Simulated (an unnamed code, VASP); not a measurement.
**Two plane-wave programs on NiO2**

File POSCAR:

```
NiO2
1.0
    2.4377000000     -1.4070500000      0.0000000000
    2.4377000000      1.4070500000      0.0000000000
   -1.6073200000      0.0000000000      4.5253100000
Ni O
1 2
Direct
    0.0000000000      0.0000000000      0.0000000000
    0.7380000000      0.7380000000      0.2310000000
    0.2620000000      0.2620000000      0.7690000000
```

File INCAR.step1:

```
SYSTEM = NiO2
PREC = Accurate ; ENCUT = 660
ISMEAR = 0 ; SIGMA = 0.1
LREAL = .False. ; LASPH = .True.
NELM = 120 ; GGA = PE
ALGO = Normal ; EDIFF = 1E-5
LWAVE = .True. ; LCHARG = .False.
GGA_COMPAT = .False. ; IBRION = 2
ISIF = 3 ; EDIFFG = -0.005
NELMIN = 4 ; NSW = 100
```

INCAR.step2

```
SYSTEM = NiO2
PREC = Accurate ; ENCUT = 660
EDIFF = 1E-7 ; ISMEAR = 0
SIGMA = 0.1 ; LREAL = .False.
LASPH = .True. ; NELM = 120
ALGO = Normal ; ISIF = 3
LWAVE = .False. ; LCHARG = .False.
METAGGA = R2SCAN ; LMIXTAU = .True.
IBRION = 2 ; NSW = 100
EDIFFG = -0.05 ; ISTART = 1
GGA_COMPAT = .False. ; NELMIN = 4
```

File KPOINTS:

```
Automatic mesh
0
Gamma
  8 8 4
  0 0 0
```

Input for the unnamed code:

```yaml
crystal:
  lattice:
    - [2.4377, -1.40705, 0.0]
    - [2.4377, 1.40705, 0.0]
    - [-1.60732, 0.0, 4.52531]
  atoms:
    - { symbol: Ni, position: [0.0, 0.0, 0.0] }
    - { symbol: O, position: [0.738, 0.738, 0.231] }
    - { symbol: O, position: [0.262, 0.262, 0.769] }
basis:
  ecutwfc: 500
kpoints:
  mp_grid: { grid: [8, 8, 4] }
hamiltonian:
  xc: r2scan
scf:
  occupations: { method: gaussian, width: 0.1 }
output:
  forces: true
  stress: true
  eigenvalues: true
relax:
  adjacent_minimum: "off"
  f_tol: 0.05
  max_steps: 80
  cell: { stress_tol: 0.5 }
```

Alike in both runs: task relaxation of cell and atoms; functional r2SCAN; k mesh 8 × 8 × 4; occupations gaussian, width 0.1 eV; no spin polarisation.

|  | VASP | unnamed code |
| --- | --- | --- |
| version | VASP 6.6.1 | unnamed code |
| potentials or method | VASP PAW PBE potentials, release 64 (Ni_sv_GW, O), cutoff 660 eV | scalar-relativistic, plane waves, PAW |
| valence electrons in the cell | 30 | 30 |

The unnamed code gave:

- gap on the k mesh at the Fermi level, each at its own relaxed structure (eV): 1.49
- relaxed volume (Å³/atom): 10.30
- relaxed length of the cell vector where the two differ most (Å): 4.893

**Question.** Estimate VASP's values.

**Answer.** gap on the k mesh at the Fermi level, each at its own relaxed structure (eV): 1.38; relaxed volume (Å³/atom): 9.83; relaxed length of the cell vector where the two differ most (Å): 4.674.

VASP's potentials were made for PBE, not for r2SCAN.
